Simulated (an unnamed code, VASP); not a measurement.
# Two plane-wave programs on Zn

```
Zn
1.0
     3.36896    0.00000    0.00000
    -1.68448    2.91760    0.00000
     0.00000    0.00000    5.65465
Zn
2
Direct
  0.66667 0.33333 0.75000
  0.33333 0.66667 0.25000
```

Alike in both runs: task single point; functional PBE; k mesh 15 × 15 × 8; occupations gaussian, width 0.1 eV; no spin polarisation.

```csv
,VASP,unnamed code
version,VASP 6.6.1,unnamed code
potentials or method,"VASP PAW PBE potentials, release 64 (Zn)","scalar-relativistic, plane waves, PAW"
plane-wave cutoff (eV),520,420
valence electrons in the cell,24,24
```

```csv
,VASP,unnamed code,unnamed code less VASP
gap on the k mesh at the Fermi level (eV),none,none,-
pressure (GPa),-5.4,-5.5,-0.16
"traceless stress, the component that is largest in VASP (GPa)",-0.32,-0.31,+0.007
```

A gap of «none» marks a metal or a gap that the smearing closes.

Run times:

- unnamed code: 11 s of wall time on 1 thread (processor not recorded), started by `dft run input.yaml --threads 1 --pin off --max-ram 1331MiB --backend cpu --events-out ev --progress --plain --runs-dir out`.

Each run was timed once on a shared host, so it is rough. A time includes anything else that the run computed. The unnamed code was a development build.
